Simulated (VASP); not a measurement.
# SnO2 in VASP: single point with HSE06

Aim: the single point of SnO2 with HSE06.

Program: VASP 6.6.1. These are calculated values, not measurements. Logs are shortened: lines on timing, memory, paths and dates and some standing lists are left out, and cuts for length are marked.

**1. The cell of the first run**

The cell holds a slab with vacuum, 3 atoms: a = 3.189 Å, b = 3.189 Å, c = 28.534 Å, α = 90.00°, β = 90.00°, γ = 120.00°.

**2. Single point, HSE06, non-collinear spin, zero start, spin-orbit coupling**

File POSCAR:

```
SnO2
1.0
    3.1889329045      0.0000000000      0.0000000000
   -1.5944664522      2.7616969063      0.0000000000
    0.0000000000      0.0000000000     28.5336526072
Sn O
1 2
Direct
    0.0000000000      0.0000000000      0.3154170314
    0.3333333333      0.6666666667      0.3501534818
    0.6666666667      0.3333333333      0.2806805809
```

File INCAR.step1:

```
SYSTEM = SnO2
ALGO = Normal
DIPOL = 0.5 0.5 0.315
EDIFF = 1E-5
ENCUT = 520
GGA = PE
GGA_COMPAT = .False.
IDIPOL = 3
ISIF = 2
ISMEAR = 0
KPAR = 4
LASPH = .True.
LDIPOL = .True.
LORBIT = 11
LORBMOM = .True.
LREAL = .False.
LSORBIT = .True.
LWAVE = .True.
MAGMOM = 0 0 0 0 0 0 0 0 0
NBANDS = 39
NELM = 150
PREC = Accurate
SIGMA = 0.01
```

File INCAR.step2:

```
SYSTEM = SnO2
ALGO = Normal
DIPOL = 0.5 0.5 0.315
EDIFF = 1E-6
ENCUT = 520
GGA = PE
GGA_COMPAT = .False.
HFSCREEN = 0.2079
IDIPOL = 3
ISIF = 2
ISMEAR = 0
ISTART = 1
KPAR = 4
LASPH = .True.
LCHARG = .True.
LDIPOL = .True.
LHFCALC = .True.
LORBIT = 11
LORBMOM = .True.
LREAL = .False.
LSORBIT = .True.
LVACPOTAV = .True.
LVHAR = .True.
LWAVE = .False.
MAGMOM = 0 0 0 0 0 0 0 0 0
NBANDS = 39
NELM = 150
PREC = Accurate
PRECFOCK = Normal
SIGMA = 0.01
```

File KPOINTS:

```
k-points
0
Gamma
  6 6 1
  0 0 0
```

Potentials or basis: VASP PAW PBE potentials, release 64 (Sn_d, O).

On the command line:

```sh
$ cat potpaw_PBE.64/Sn_d/POTCAR potpaw_PBE.64/O/POTCAR > POTCAR
$ cp INCAR.step1 INCAR
$ mpirun -np 4 vasp_ncl > vasp.out
$ cp INCAR.step2 INCAR
$ mpirun -np 4 vasp_ncl > vasp.out
```

OUTCAR:

```text
SYSTEM = SnO2
   EDIFF = 1E-6
   ENCUT = 520
   GGA = PE
   HFSCREEN = 0.2079
   ISIF = 2
   ISMEAR = 0
   ISTART = 1
   LASPH = .True.
   LHFCALC = .True.
   LORBIT = 11
   LREAL = .False.
   LSORBIT = .True.
   NELM = 150
   PREC = Accurate
   PRECFOCK = Normal

 ion  position               nearest neighbor table
   1  0.000  0.000  0.315-   2 2.09   2 2.09   2 2.09   3 2.09   3 2.09   3 2.09
   2  0.333  0.667  0.350-   1 2.09   1 2.09   1 2.09
   3  0.667  0.333  0.281-   1 2.09   1 2.09   1 2.09

  LATTYP: Found a hexagonal cell.
 ALAT       =     3.1889329045
 C/A-ratio  =     8.9477118088

  Lattice vectors:

 A1 = (   3.1889329045,   0.0000000000,   0.0000000000)
 A2 = (  -1.5944664522,   2.7616969063,   0.0000000000)
 A3 = (   0.0000000000,   0.0000000000,  28.5336526072)

Analysis of symmetry for initial positions (statically):
=====================================================================
 Subroutine PRICEL returns:
 Original cell was already a primitive cell.

 Routine SETGRP: Setting up the symmetry group for a
 hexagonal supercell.

 Subroutine GETGRP returns: Found 12 space group operations
 (whereof  6 operations were pure point group operations)
 out of a pool of 24 trial point group operations.

The static configuration has the point symmetry C_3v.
 The point group associated with its full space group is D_3d.

Analysis of symmetry for dynamics (positions and initial velocities):
=====================================================================
 Subroutine PRICEL returns:
 Original cell was already a primitive cell.

 Routine SETGRP: Setting up the symmetry group for a
 hexagonal supercell.

 Subroutine GETGRP returns: Found 12 space group operations
 (whereof  6 operations were pure point group operations)
 out of a pool of 24 trial point group operations.

The dynamic configuration has the point symmetry C_3v.
 The point group associated with its full space group is D_3d.

Analysis of structural, dynamic, and magnetic symmetry:
=====================================================================
 Subroutine PRICEL returns:
 Original cell was already a primitive cell.

 Routine SETGRP: Setting up the symmetry group for a
 hexagonal supercell.

 Subroutine GETGRP returns: Found 12 space group operations
 (whereof  6 operations were pure point group operations)
 out of a pool of 24 trial point group operations.

The overall configuration has the point symmetry C_3v.
 The point group associated with its full space group is D_3d.
[... 464 lines left out ...]
     -0.00000      1.84113      9.99116         0.000000      0.000000     -0.150504
      1.59447      0.92057      8.00884        -0.000000      0.000000      0.150504
 -----------------------------------------------------------------------------------
    total drift:                                0.000001     -0.000000     -0.000100

  FREE ENERGIE OF THE ION-ELECTRON SYSTEM (eV)
  ---------------------------------------------------
  free  energy   TOTEN  =       -23.0994239766 eV

  energy  without entropy=      -23.0994239766  energy(sigma->0) =      -23.09942398

 vacuum level on the upper side and lower side of the slab         1.972         1.972

 orbital moment (x)

 # of ion     p       d       tot
 ----------------------------------------
  1         0.000   0.000   0.000
  2        -0.000   0.000  -0.000
  3        -0.000   0.000  -0.000
 ----------------------------------------
           -0.000   0.000   0.000

 orbital moment (y)

 # of ion     p       d       tot
 ----------------------------------------
  1         0.000   0.000   0.000
  2         0.000   0.000   0.000
  3        -0.000   0.000  -0.000
 ----------------------------------------
           -0.000   0.000   0.000

 orbital moment (z)

 # of ion     p       d       tot
 ----------------------------------------
  1        -0.000   0.000   0.000
  2         0.000   0.000   0.000
  3         0.000   0.000   0.000
 ----------------------------------------
           -0.000   0.000   0.000

 Spin-Orbit-Coupling matrix elements

 Ion:    1  E_soc:     -0.0686162
 l=   1
     0.0000000    -0.0058979    -0.0061817
    -0.0058979     0.0000000    -0.0058979
    -0.0061817    -0.0058979     0.0000000
 l=   2
     0.0000000    -0.0010791     0.0000000    -0.0010791    -0.0043287
    -0.0010791     0.0000000    -0.0033072    -0.0010714    -0.0010791
     0.0000000    -0.0033072     0.0000000    -0.0033072     0.0000000
    -0.0010791    -0.0010714    -0.0033072     0.0000000    -0.0010791
    -0.0043287    -0.0010791     0.0000000    -0.0010791     0.0000000
 l=   3
     0.0000000     0.0000000     0.0000000     0.0000000     0.0000000     0.0000000     0.0000000
     0.0000000     0.0000000     0.0000000     0.0000000     0.0000000     0.0000000     0.0000000
     0.0000000     0.0000000     0.0000000     0.0000000     0.0000000     0.0000000     0.0000000
     0.0000000     0.0000000     0.0000000     0.0000000     0.0000000     0.0000000     0.0000000
[... 29 lines left out ...]
 l=   2
     0.0000000     0.0000000     0.0000000     0.0000000     0.0000000
     0.0000000     0.0000000     0.0000000     0.0000000     0.0000000
     0.0000000     0.0000000     0.0000000     0.0000000     0.0000000
     0.0000000     0.0000000     0.0000000     0.0000000     0.0000000
     0.0000000     0.0000000     0.0000000     0.0000000     0.0000000
 l=   3
     0.0000000     0.0000000     0.0000000     0.0000000     0.0000000     0.0000000     0.0000000
     0.0000000     0.0000000     0.0000000     0.0000000     0.0000000     0.0000000     0.0000000
     0.0000000     0.0000000     0.0000000     0.0000000     0.0000000     0.0000000     0.0000000
     0.0000000     0.0000000     0.0000000     0.0000000     0.0000000     0.0000000     0.0000000
     0.0000000     0.0000000     0.0000000     0.0000000     0.0000000     0.0000000     0.0000000
     0.0000000     0.0000000     0.0000000     0.0000000     0.0000000     0.0000000     0.0000000
     0.0000000     0.0000000     0.0000000     0.0000000     0.0000000     0.0000000     0.0000000

 total charge

# of ion       s       p       d       tot
------------------------------------------
    1        0.883   1.090  10.361  12.334
    2        1.575   3.481   0.000   5.056
    3        1.575   3.481   0.000   5.056
--------------------------------------------------
tot          4.034   8.052  10.361  22.447

 magnetization (x)

# of ion       s       p       d       tot
------------------------------------------
    1        0.000  -0.000   0.000  -0.000
    2       -0.000   0.000   0.000  -0.000
    3        0.000   0.000   0.000   0.000
--------------------------------------------------
tot         -0.000  -0.000   0.000  -0.000

 magnetization (y)

# of ion       s       p       d       tot
------------------------------------------
    1        0.000   0.000   0.000   0.000
    2        0.000   0.000   0.000   0.000
    3        0.000   0.000   0.000   0.000
--------------------------------------------------
tot          0.000   0.000   0.000   0.000

 magnetization (z)

# of ion       s       p       d       tot
------------------------------------------
    1       -0.000   0.000   0.000  -0.000
    2       -0.000  -0.000   0.000  -0.000
    3       -0.000  -0.000   0.000  -0.000
--------------------------------------------------
tot         -0.000  -0.000   0.000  -0.000
```

OSZICAR.step1:

```text
N       E                     dE             d eps       ncg     rms          rms(c)
DAV:   1     0.256415834697E+03    0.25642E+03   -0.11196E+04   626   0.109E+03
DAV:   2     0.251326480759E+02   -0.23128E+03   -0.22067E+03   734   0.285E+02
[... 11 lines left out ...]
DAV:  14    -0.181778571224E+02   -0.10896E-03   -0.20011E-05   576   0.334E-02    0.449E-03
DAV:  15    -0.181779421657E+02   -0.85043E-04   -0.10514E-05   529   0.169E-02    0.367E-03
DAV:  16    -0.181780097409E+02   -0.67575E-04   -0.62290E-06   477   0.152E-02    0.132E-03
DAV:  17    -0.181780233710E+02   -0.13630E-04   -0.39587E-07   520   0.577E-03    0.918E-04
DAV:  18    -0.181780590404E+02   -0.35669E-04   -0.16864E-06   460   0.636E-03    0.936E-04
DAV:  19    -0.181780635847E+02   -0.45443E-05   -0.16583E-07   498   0.298E-03
   1 F= -.18178064E+02 E0= -.18178064E+02  d E =-.499344E-15  mag=    -0.0000    -0.0000    -0.0000
```

It took 25 min on 4 MPI ranks of Intel Xeon Platinum 8488C (Sapphire Rapids), shared host; peak memory 0.95 GiB.

Results:

```
Free energy                                           : -23.0994 eV
Largest force                                         : 0.151 eV/Å
Net moment                                            : 0.00 μB per cell
Valence electrons inside the program's atomic spheres : Sn 12.33; O 5.06
Work function of the upper face                       : 9.51 eV
Work function of the lower face                       : 9.51 eV
```

Forces in eV/Å, atoms in the order of the input:
```
Sn   0.000  0.000  0.000
O    0.000  0.000 -0.151
O    0.000  0.000  0.151
```

Moments on the atoms (μB; x, y, z):
```
Sn  0.00 0.00 0.00
O   0.00 0.00 0.00
O   0.00 0.00 0.00
```

Caveat: the k points lie up to 0.38 Å⁻¹ apart; the PAW data sets were made with another functional, which shifts forces and pressure a little.
